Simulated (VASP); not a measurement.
Input of a VASP 6.6.1 run:

The input INCAR:

```
PREC     = Accurate       # precision mode
ENCUT    = 600            # plane-wave cutoff, eV
EDIFF    = 1E-8           # SCF threshold, eV
ISMEAR   = -1             # smearing method
SIGMA    = 0.05           # smearing width, eV
LREAL    = F              # projectors in reciprocal space
LASPH    = T              # aspherical terms in the spheres
NELM     = 100            # most SCF steps
ALGO     = Normal         # electronic algorithm
ISIF     = 3              # what is computed and relaxed
LWAVE    = F              # write WAVECAR
LCHARG   = T              # write CHGCAR
GGA      = PS             # functional
IBRION   = 6              # ionic algorithm
NFREE    = 2            
POTIM    = 0.015          # step
NSW      = 1              # ionic steps
```

KPOINTS

```
Automatic mesh
0
Gamma
  5 5 5
```

File POSCAR:

```
HgTe
1.0
    0.0000000000      3.1800000000      3.1800000000
    3.1800000000      0.0000000000      3.1800000000
    3.1800000000      3.1800000000      0.0000000000
Hg Te
1 1
Direct
    0.0000000000      0.0000000000      0.0000000000
    0.5000000000      0.5000000000      0.5000000000
```

Potentials or basis: VASP PAW PBE potentials, release 64 (Hg, Te).

Run with:

```console
$ cat potpaw_PBE.64/Hg/POTCAR potpaw_PBE.64/Te/POTCAR > POTCAR
$ mpirun -np 1 vasp_std > vasp.out
```

(1) What does it give for the elastic constants C11, C12, C44?

(2) What does it give for the Voigt bulk modulus?

(3) Predict the highest phonon frequency at Γ, LO-TO splitting left out.

Answers

(1) 22, 21, 12 GPa.

(2) 21 GPa.

(3) 36 cm⁻¹.

On the elastic constants: the cell is under a tension of 6.2 GPa (a pressure of −6.2 GPa), the mean of the first three numbers on the first "in kB" line of OUTCAR. VASP's IBRION = 6 tables leave the pressure out of the nine constants of the upper-left block (C11, C12, …, C33). This is a convention, and it matters only for a stressed cell: the moduli and the test of stability need the slopes of stress against strain, which include it. So 6.2 GPa was taken from those nine, and the others, such as C44, are unchanged. That makes C11 22 GPa in place of 29, and the Voigt bulk modulus 21 GPa in place of 27.

Caveat: the cell is under stress, which shifts elastic constants; the PAW data sets were made with another functional, which shifts forces and pressure a little.

Time and hardware: the PBEsol elastic-constant run behind this (2 atoms in its input) needed 2.6 min (wall time) on one MPI rank of Intel Xeon 6975P-C (Granite Rapids). The host was shared with other jobs.
